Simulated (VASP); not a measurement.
# TiO2 in VASP: a series of runs

Runs on TiO2. Level: LDA. Tasks: single point.

Program: VASP 6.6.1. These are calculated values, not measurements. Logs are shortened: lines on timing, memory, paths and dates and some standing lists are left out, and cuts for length are marked.

### Step 1. The cell of the first run

The structure is monoclinic, space group C2/c (No. 15). Conventional cell: a = 5.412 Å, b = 5.413 Å, c = 5.472 Å, α = 90.00°, β = 118.77°, γ = 90.00°. Ti (site symmetry 2) has 6 O at 1.93 to 2.00 Å within 2.6 Å. Within 2.6 Å of O (site symmetry 1) lie 3 Ti at 1.93 to 2.00 Å and 2 O at 2.50 Å.

### Step 2. Single point, LDA

File INCAR:

```
SYSTEM = TiO2
PREC = Accurate
ENCUT = 600
EDIFF = 1E-6
ISMEAR = 0
SIGMA = 0.01
LREAL = .FALSE.
LASPH = .TRUE.
NELM = 120
ALGO = Normal
ISIF = 2
LWAVE = .FALSE.
LCHARG = .FALSE.
NBANDS = 33
GGA_COMPAT = .FALSE.
```

File KPOINTS:

```
regular mesh
0
G
  4 4 3
  0 0 0
```

File POSCAR:

```
TiO2
1.0
    2.7060340000     -2.7066550000      0.0000000000
    2.7060340000      2.7066550000      0.0000000000
   -2.6335310000      0.0000000000      4.7966370000
Ti O
2 4
Direct
    0.1341100000      0.8658900000      0.2500000000
    0.8658900000      0.1341100000      0.7500000000
    0.3312210000      0.0887550000      0.6671490000
    0.6687790000      0.9112450000      0.3328510000
    0.9112450000      0.6687790000      0.8328510000
    0.0887550000      0.3312210000      0.1671490000
```

Potentials or basis: VASP PAW LDA potentials, release 64 (Ti_sv, O).

The run is started by

```sh
> cat potpaw_LDA.64/Ti_sv/POTCAR potpaw_LDA.64/O/POTCAR > POTCAR
> mpirun -np 1 vasp_std > vasp.out
```

OUTCAR:

```text
SYSTEM = TiO2
   PREC = Accurate
   ENCUT = 600
   EDIFF = 1E-6
   ISMEAR = 0
   LREAL = .FALSE.
   LASPH = .TRUE.
   NELM = 120
   ISIF = 2

 ion  position               nearest neighbor table
   1  0.134  0.866  0.250-   4 1.93   6 1.93   6 1.98   4 1.98   3 2.00   5 2.00
   2  0.866  0.134  0.750-   5 1.93   3 1.93   5 1.98   3 1.98   6 2.00   4 2.00
   3  0.331  0.089  0.667-   2 1.93   2 1.98   1 2.00
   4  0.669  0.911  0.333-   1 1.93   1 1.98   2 2.00
   5  0.911  0.669  0.833-   2 1.93   2 1.98   1 2.00
   6  0.089  0.331  0.167-   1 1.93   1 1.98   2 2.00

  LATTYP: Found a base centered monoclinic cell.
 ALAT       =     5.4120680000
 B/A-ratio  =     1.0002294871
 C/A-ratio  =     1.0110809974
 COS(beta)  =    -0.4812705001

  Lattice vectors:

 A1 = (   2.7060340000,  -2.7066550000,   0.0000000000)
 A2 = (   2.7060340000,   2.7066550000,   0.0000000000)
 A3 = (  -2.6335310000,   0.0000000000,   4.7966370000)

Analysis of symmetry for initial positions (statically):
=====================================================================
 Subroutine PRICEL returns:
 Original cell was already a primitive cell.

 Routine SETGRP: Setting up the symmetry group for a
 base centered monoclinic supercell.

 Subroutine GETGRP returns: Found  4 space group operations
 (whereof  2 operations were pure point group operations)
 out of a pool of  4 trial point group operations.

The static configuration has the point symmetry S_2 .
 The point group associated with its full space group is C_2h.

Analysis of symmetry for dynamics (positions and initial velocities):
=====================================================================
 Subroutine PRICEL returns:
 Original cell was already a primitive cell.

 Routine SETGRP: Setting up the symmetry group for a
 base centered monoclinic supercell.

 Subroutine GETGRP returns: Found  4 space group operations
 (whereof  2 operations were pure point group operations)
 out of a pool of  4 trial point group operations.

The dynamic configuration has the point symmetry S_2 .
 The point group associated with its full space group is C_2h.

 Subroutine INISYM returns: Found  4 space group operations
 (whereof  2 operations are pure point group operations),
 and found     1 'primitive' translations

----------------------------------------------------------------------------------------

                                     Primitive cell

  volume of cell :      70.2640

  direct lattice vectors                    reciprocal lattice vectors
     2.706034000 -2.706655000  0.000000000     0.184772253 -0.184729860  0.101446796
     2.706034000  2.706655000  0.000000000     0.184772253  0.184729860  0.101446796
    -2.633531000  0.000000000  4.796637000     0.000000000  0.000000000  0.208479399

  length of vectors
     3.827349122  3.827349122  5.472039111     0.280280858  0.280280858  0.208479399

  position of ions in fractional coordinates (direct lattice)
     0.134110000  0.865890000  0.250000000
     0.865890000  0.134110000  0.750000000
     0.331221000  0.088755000  0.667149000
     0.668779000  0.911245000  0.332851000
     0.911245000  0.668779000  0.832851000
     0.088755000  0.331221000  0.167149000

  ion indices of the primitive-cell ions
   primitive index   ion index
                 1           1
                 2           2
                 3           3
                 4           4
                 5           5
                 6           6

----------------------------------------------------------------------------------------

 KPOINTS: regular mesh

Automatic generation of k-mesh.
 Grid dimensions read from file:
 generate k-points for:    4    4    3

 Generating k-lattice:

  Cartesian coordinates                     Fractional coordinates (reciprocal lattice)
     0.046193063 -0.046182465  0.025361699     0.250000000  0.000000000  0.000000000
     0.046193063  0.046182465  0.025361699     0.000000000  0.250000000  0.000000000
     0.000000000  0.000000000  0.069493133     0.000000000  0.000000000  0.333333333

  Length of vectors
     0.070070215  0.070070215  0.069493133

  Shift w.r.t. Gamma in fractional coordinates (k-lattice)
     0.000000000  0.000000000  0.000000000

 Subroutine IBZKPT returns following result:
 ===========================================

 Found     17 irreducible k-points:

 Following reciprocal coordinates:
            Coordinates               Weight
  0.000000  0.000000  0.000000      1.000000
  0.250000  0.000000  0.000000      4.000000
  0.500000  0.000000  0.000000      2.000000
  0.250000  0.250000  0.000000      2.000000
  0.500000  0.250000  0.000000      4.000000
 -0.250000  0.250000  0.000000      2.000000
[... 9 lines left out ...]
 -0.250000  0.500000  0.333333      4.000000
 -0.250000 -0.250000  0.333333      2.000000
   k-points           NKPTS =     17   k-points in BZ     NKDIM =     17   number of bands    NBANDS=     33
   number of dos      NEDOS =    301   number of ions     NIONS =      6
   total plane-waves  NPLWV =  49152
   dimension x,y,z NGX =    32 NGY =   32 NGZ =   48
   dimension x,y,z NGXF=    64 NGYF=   64 NGZF=   96
   ions per type =               2   4
   NGX,Y,Z   is equivalent  to a cutoff of  13.90, 13.90, 14.58 a.u.
   NGXF,Y,Z  is equivalent  to a cutoff of  27.80, 27.80, 29.17 a.u.
 SYSTEM =  TiO2
   PREC   = accura    normal or accurate (medium, high low for compatibility)
   ISTART =      0    job   : 0-new  1-cont  2-samecut
   ICHARG =      2    charge: 1-file 2-atom 10-const
   ISPIN  =      1    spin polarized calculation?
   LNONCOLLINEAR =      F non collinear calculations
   LSORBIT =      F    spin-orbit coupling
   LASPH  =      T    aspherical Exc in radial PAW
   ENCUT  =  600.0 eV  44.10 Ry    6.64 a.u.   7.64  7.64 10.93*2*pi/ulx,y,z
   NELM   =    120;   NELMIN=  2; NELMDL= -5     # of ELM steps
   EDIFF  = 0.1E-05   stopping-criterion for ELM
   LREAL  =      F    real-space projection
   EDIFFG = 0.1E-04   stopping-criterion for IOM
   NSW    =      0    number of steps for IOM
   IBRION =     -1    ionic relax: 0-MD 1-quasi-New 2-CG
   NFREE  =      0    steps in history (QN), initial steepest desc. (CG)
   ISIF   =      2    stress and relaxation
   ISYM   =      2    0-nonsym 1-usesym 2-fastsym
   POTIM  = 0.5000    time-step for ionic-motion
   TEBEG  =    0.0;   TEEND  =   0.0 temperature during run
   PSTRESS=    0.0 pullay stress
   NELECT =      48.0000    total number of electrons
   NUPDOWN=      -1.0000    fix difference up-down
   EMIN   =  10.00;   EMAX   =-10.00  energy-range for DOS
   EFERMI =   0.00;   METHOD = LEGACY
   ISMEAR =     0;   SIGMA  =   0.01  broadening in eV -4-tet -1-fermi 0-gaus
   EFERMI_NEDOS =   21; number of points for ismear=-14 and -15
   IALGO  =     38    algorithm
   IMIX   =      4    mixing-type and parameters
     AMIX     =   0.40;   BMIX     =  1.00
     AMIX_MAG =   1.60;   BMIX_MAG =  1.00
  volume/ion in A,a.u.               =      11.71        79.03
  Fermi-wavevector in a.u.,A,eV,Ry     =   1.441820  2.724644 28.284385  2.078844
  Thomas-Fermi vector in A             =   2.560409
   LORBIT       =      0    0 simple, 1 ext, 2 COOP (PROOUT), +10 PAW based schemes
   GGA     = CA    functional components
   LHFCALC =     F    Hartree Fock is set to
   AEXX    =    0.0000 exact exchange contribution
   IVDW    =     0    specifies the selected vdW correction
   LEPSILON=     F    determine dielectric tensor
   LRPA    =     F    only Hartree local field effects (RPA)
 non-spin polarized calculation
 Gauss-broadening in eV      SIGMA  =   0.01
  energy-cutoff  :      600.00
  volume of cell :       70.26
 maximum number of plane-waves:      2363
 NGX is ok and might be reduce to    32

 number of electron      48.0000002 magnetization

 Free energy of the ion-electron system (eV)
  ---------------------------------------------------
  ext. energy  EPLUGINS =         0.00000000
  ---------------------------------------------------
  free energy    TOTEN  =       -58.68709847 eV

  energy without entropy =      -58.68709847  energy(sigma->0) =      -58.68709847

 E-fermi :   2.8604     XC(G=0): -11.1903

 val. band max:        2.7942136822   @ k =   0.5000   0.5000   0.0000
 cond. band min:       4.7417645863   @ k =   0.0000   0.0000   0.0000
 fundamental gap:      1.9475509042
 Fermi energy:         2.8603959671

 k-point     1 :       0.0000    0.0000    0.0000
  band No.  band energies     occupation
      1     -52.9744      2.00000
      2     -52.9176      2.00000
      3     -29.8105      2.00000
      4     -29.5849      2.00000
      5     -29.5844      2.00000
      6     -29.5204      2.00000
[... 25 lines left out ...]
     32       7.8896      0.00000
     33       7.8963      0.00000

 k-point     2 :       0.2500    0.0000    0.0000
  band No.  band energies     occupation
      1     -52.9670      2.00000
      2     -52.9230      2.00000
      3     -29.7911      2.00000
      4     -29.6438      2.00000
      5     -29.5899      2.00000
      6     -29.5409      2.00000
[... 25 lines left out ...]
     32       8.3593      0.00000
     33       8.7878      0.00000

 k-point     3 :       0.5000    0.0000    0.0000
  band No.  band energies     occupation
      1     -52.9566      2.00000
      2     -52.9314      2.00000
      3     -29.7657      2.00000
      4     -29.7065      2.00000
      5     -29.5944      2.00000
      6     -29.5535      2.00000
[... 25 lines left out ...]
     32       8.5774      0.00000
     33       9.1824      0.00000

 k-point     4 :       0.2500    0.2500    0.0000
  band No.  band energies     occupation
      1     -52.9567      2.00000
      2     -52.9314      2.00000
      3     -29.7554      2.00000
      4     -29.6896      2.00000
      5     -29.6185      2.00000
      6     -29.5642      2.00000
[... 25 lines left out ...]
     32       9.0555      0.00000
     33       9.5114      0.00000

 k-point     5 :       0.5000    0.2500    0.0000
  band No.  band energies     occupation
      1     -52.9522      2.00000
      2     -52.9338      2.00000
      3     -29.7778      2.00000
      4     -29.7186      2.00000
      5     -29.6192      2.00000
      6     -29.5920      2.00000
[... 352 lines left out ...]
 k-point    15 :       0.5000    0.5000    0.3333
  band No.  band energies     occupation
      1     -52.9436      2.00000
      2     -52.9405      2.00000
      3     -29.7772      2.00000
      4     -29.7571      2.00000
      5     -29.6278      2.00000
      6     -29.6230      2.00000
[... 25 lines left out ...]
     32       9.1110      0.00000
     33       9.9853      0.00000

 k-point    16 :      -0.2500    0.5000    0.3333
  band No.  band energies     occupation
      1     -52.9526      2.00000
      2     -52.9334      2.00000
      3     -29.7797      2.00000
      4     -29.7170      2.00000
      5     -29.6185      2.00000
      6     -29.5942      2.00000
[... 25 lines left out ...]
     32       9.1412      0.00000
     33       9.7324      0.00000

 k-point    17 :      -0.2500   -0.2500    0.3333
  band No.  band energies     occupation
      1     -52.9639      2.00000
      2     -52.9241      2.00000
      3     -29.8043      2.00000
      4     -29.6665      2.00000
      5     -29.6134      2.00000
      6     -29.5649      2.00000
[... 25 lines left out ...]
     32       9.0929      0.00000
     33       9.4550      0.00000

------------------------ aborting loop because EDIFF is reached ----------------------------------------

  FORCE on cell =-STRESS in cart. coord.  units (eV):
  Direction    XX          YY          ZZ          XY          YZ          ZX
  --------------------------------------------------------------------------------------
  -------------------------------------------------------------------------------------
  Total       -5.3656116     -5.3806731     -5.2295968      0.0000000      0.0000000     -0.1843741
  in kB     -122.3479841   -122.6914192   -119.2465406      0.0000000      0.0000000     -4.2041436
  external PRESSURE =    -121.4286480 kB  Pullay stress =       0.0000000 kB

 VOLUME and BASIS-vectors are now :
 -----------------------------------------------------------------------------
  energy-cutoff  :      600.00
  volume of cell :       70.26
      direct lattice vectors                 reciprocal lattice vectors
     2.706034000 -2.706655000  0.000000000     0.184772253 -0.184729860  0.101446796
     2.706034000  2.706655000  0.000000000     0.184772253  0.184729860  0.101446796
    -2.633531000  0.000000000  4.796637000     0.000000000  0.000000000  0.208479399

 POSITION                                       TOTAL-FORCE (eV/Angst)
 -----------------------------------------------------------------------------------
      2.04765      1.98068      1.19916         0.000000      0.063267     -0.000000
      0.73089     -1.98068      3.59748        -0.000000     -0.063267      0.000000
     -0.62049     -0.65627      3.20007         0.012303     -0.046756     -0.304326
      3.39903      0.65627      1.59657        -0.012303      0.046756      0.304326
      2.08226     -0.65627      3.99488        -0.012303     -0.046756      0.304326
      0.69628      0.65627      0.80175         0.012303      0.046756     -0.304326
 -----------------------------------------------------------------------------------
    total drift:                                0.000000      0.000000      0.000000

  FREE ENERGIE OF THE ION-ELECTRON SYSTEM (eV)
  ---------------------------------------------------
  free  energy   TOTEN  =       -58.6870984740 eV

  energy  without entropy=      -58.6870984740  energy(sigma->0) =      -58.68709847
```

Run time: 45 s. Hardware: 1 thread of Intel Xeon (Emerald Rapids), shared host; peak memory 0.19 GiB.

Results:

| Quantity | Value |
| --- | --- |
| Free energy | -58.6871 eV |
| Pressure | -12.1 GPa |
| Largest force | 0.308 eV/Å |
| Band gap on the k mesh | 1.95 eV (least direct gap 2.30 eV) |

Forces in eV/Å, atoms in the order of the input:
```
Ti   0.000  0.063  0.000
Ti   0.000 -0.063  0.000
O    0.012 -0.047 -0.304
O   -0.012  0.047  0.304
O   -0.012 -0.047  0.304
O    0.012  0.047 -0.304
```

Caveat: the k points lie up to 0.44 Å⁻¹ apart. A k mesh can miss the band edges.

### Step 3. Single point, LDA

File INCAR:

```
SYSTEM = TiO2
  PREC = Accurate
  ENCUT = 600
  EDIFF = 1E-6
  ISMEAR = 0
  SIGMA = 0.01
  LREAL = .FALSE.
  LASPH = .TRUE.
  NELM = 120
  ALGO = Normal
  ISIF = 2
  LWAVE = .FALSE.
  LCHARG = .TRUE.
  GGA = CA
  LELF = .TRUE.
  LVHAR = .TRUE.
  NBANDS = 33
  GGA_COMPAT = .FALSE.
```

KPOINTS is that of step 2.

POSCAR: that of step 2 with these lines changed.

```diff
@@ -9,3 +9,3 @@
     0.1341100000      0.8658900000      0.2500000000
-    0.8658900000      0.1341100000      0.7500000000
+    0.8658900000      0.1341100000      0.7650000000
     0.3312210000      0.0887550000      0.6671490000
```

Potentials or basis: VASP PAW LDA potentials, release 64 (Ti_sv, O).

The run is started by

```sh
> cat potpaw_LDA.64/Ti_sv/POTCAR potpaw_LDA.64/O/POTCAR > POTCAR
> mpirun -np 1 vasp_std > vasp.out
```

Run time: 94 s. Hardware: 1 thread of Intel Xeon 8481C, shared host; peak memory 0.21 GiB.

It converged, with:

* Free energy: -58.6495 eV
* Pressure: -11.7 GPa
* Largest force: 1.030 eV/Å
* Band gap on the k mesh: 1.96 eV (least direct gap 2.25 eV)

Forces in eV/Å, atoms in the order of the input:
```
Ti   0.109  0.055  0.552
Ti   0.070 -0.052 -1.026
O   -0.016 -0.046 -0.134
O   -0.075  0.071  0.274
O   -0.035 -0.054  0.465
O   -0.053  0.025 -0.131
```

Stress tensor (GPa, compression positive):
```
-12.00   3.41  -0.41
  3.41 -12.05  -0.10
 -0.41  -0.10 -11.18
```

Levels at points of the mesh, in eV from the valence-band top:
| k point | band 20 | band 21 | band 22 | band 23 | band 24 | band 25 | band 26 | band 27 | band 28 | band 29 |
| --- | --- | --- | --- | --- | --- | --- | --- | --- | --- | --- |
| (0.00, 0.00, 0.00) | -0.81 | -0.76 | -0.70 | -0.56 | -0.32 | 1.96 | 2.70 | 3.54 | 3.78 | 3.79 |
| (0.50, 0.00, 0.00) | -1.87 | -1.73 | -1.09 | -0.94 | -0.62 | 3.10 | 3.12 | 3.28 | 3.61 | 3.98 |
| (0.00, 0.50, 0.00) | -2.04 | -1.80 | -0.82 | -0.77 | -0.59 | 3.14 | 3.36 | 3.40 | 3.57 | 4.16 |
| (0.50, 0.50, 0.00) | -2.55 | -2.07 | -1.84 | -0.02 | 0.00 | 3.13 | 3.20 | 3.51 | 3.82 | 4.65 |

Caveat: the k points lie up to 0.44 Å⁻¹ apart; forces of over 1 eV/Å act on the atoms, so gaps and moduli don't describe the material at rest.
